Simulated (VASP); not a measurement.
Set up this calculation in VASP 6.6.1, as the native input.

| Item | Value |
| --- | --- |
| Task | relaxation of cell and atoms |
| Functional | PBE |
| Potentials or basis | VASP PAW PBE potentials, release 64 (Si, Te) |
| Cutoff | 500 eV |
| k mesh | 6 × 12 × 6 |
| Occupations | gaussian, width 0.1 eV |
| Spin | no spin polarisation |
| Dipole correction | no |
| Further INCAR settings | ALGO = Normal; EDIFF = 1e-07; IBRION = 2; EDIFFG = -0.01; NSW = 100; ISIF = 3 |

The structure of Si2Te3 lies in POSCAR:

```
Si2Te3
1.0
    6.1223443024      0.0000000000      0.0000000000
    0.0000000000      2.9689677047      0.0000000000
   -0.6629463888      0.0000000000      7.3332825207
Si Te
2 3
Direct
    0.3216768291      0.0000000000      0.5713204217
    0.6783231709      0.0000000000      0.4286795783
    0.9398279512      0.0000000000      0.7425156069
    0.5000000000      0.0000000000      0.0000000000
    0.0601720488      0.0000000000      0.2574843931
```

The cell was built from a structure type or drawn by symmetry, and may not be a known phase.

The input as run:

INCAR

```
PREC = Accurate
ENCUT = 500
EDIFF = 1E-7
ISMEAR = 0
SIGMA = 0.1
LREAL = False
LASPH = True
NELM = 120
ALGO = Normal
ISIF = 3
LWAVE = False
LCHARG = False
GGA = PE
IBRION = 2
NSW = 100
EDIFFG = -0.01
GGA_COMPAT = False
NELMIN = 4
```

KPOINTS

```
Automatic mesh
0
Gamma
  6 12 6
```

Potentials or basis: VASP PAW PBE potentials, release 64 (Si, Te).

Run with:

```console
$ cat potpaw_PBE.64/Si/POTCAR potpaw_PBE.64/Te/POTCAR > POTCAR
$ mpirun -np 1 vasp_std > vasp.out
```

Results of the run:

```yaml
Relaxed_volume: 26.34 Å³/atom
Relaxed_cell: a = 6.234 Å, b = 2.968 Å, c = 7.141 Å, α = 90.00°, β = 94.67°, γ = 90.00°
Space_group_after_relaxing_to_0.1_Å: P2/m (No. 10)
Energy_gained_by_relaxing: 6.2 meV/atom
Ionic_steps: 17
Pressure_after_relaxing: 0.0 GPa
Largest_force_after_relaxing: 0.009 eV/Å
Band_gap_on_the_k_mesh: zero (bands 13 and 14 overlap by 4.02 eV)
```

Caveat: spin-orbit coupling is left out, which moves the levels of the heavy elements.

Run time: 28 min on 1 thread of Intel(R) Xeon(R) Platinum 8488C (Sapphire Rapids) (shared host), peak memory 0.48 GiB.
